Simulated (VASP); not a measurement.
A run of VASP 6.6.1:

The input INCAR:

```
  PREC = Accurate
  ENCUT = 500
  EDIFF = 1E-6
  ISMEAR = 0
  SIGMA = 0.1
  LREAL = F
  LASPH = T
  NELM = 120
  ALGO = Normal
  ISIF = 2
  LWAVE = F
  LCHARG = F
  GGA = PE
  NBANDS = 78
  ISYM = 0
  GGA_COMPAT = F
```

File KPOINTS:

```
Automatic mesh
0
Gamma
  1 1 1
```

Contents of POSCAR:

```
CsCl
1.0
    0.0000000000      0.0000000000     -8.2460000000
    0.0000000000     -8.2460000000      0.0000000000
   -8.2460000000      0.0000000000      0.0000000000
Cs Cl
8 8
Direct
    0.5000000000      0.5000000000      0.5000000000
    0.0000000000      0.5000000000      0.5000000000
    0.5000000000      0.0000000000      0.5000000000
    0.0000000000      0.0000000000      0.5000000000
    0.5000000000      0.5000000000      0.0000000000
    0.0000000000      0.5000000000      0.0000000000
    0.5000000000      0.0000000000      0.0000000000
    0.0000000000      0.0000000000      0.0000000000
    0.2500000000      0.2500000000      0.2500000000
    0.7500000000      0.2500000000      0.2500000000
    0.2500000000      0.7500000000      0.2500000000
    0.7500000000      0.7500000000      0.2500000000
    0.2500000000      0.2500000000      0.7500000000
    0.7500000000      0.2500000000      0.7500000000
    0.2500000000      0.7500000000      0.7500000000
    0.7500000000      0.7500000000      0.7500000000
```

Potentials or basis: VASP PAW PBE potentials, release 64 (Cs_sv, Cl).

Launch:

```bash
$ cat potpaw_PBE.64/Cs_sv/POTCAR potpaw_PBE.64/Cl/POTCAR > POTCAR
$ mpirun -np 1 vasp_gam > vasp.out
```

Hardware: 1 thread of Intel(R) Xeon(R) 6975P-C (Granite Rapids), on a shared host.

Problem. Estimate the wall time of this run.

Solution. Run time: 27 s on 1 thread of Intel(R) Xeon(R) 6975P-C (Granite Rapids) (shared host), peak memory 0.42 GiB. Counts: scf iterations 14, k points 1.
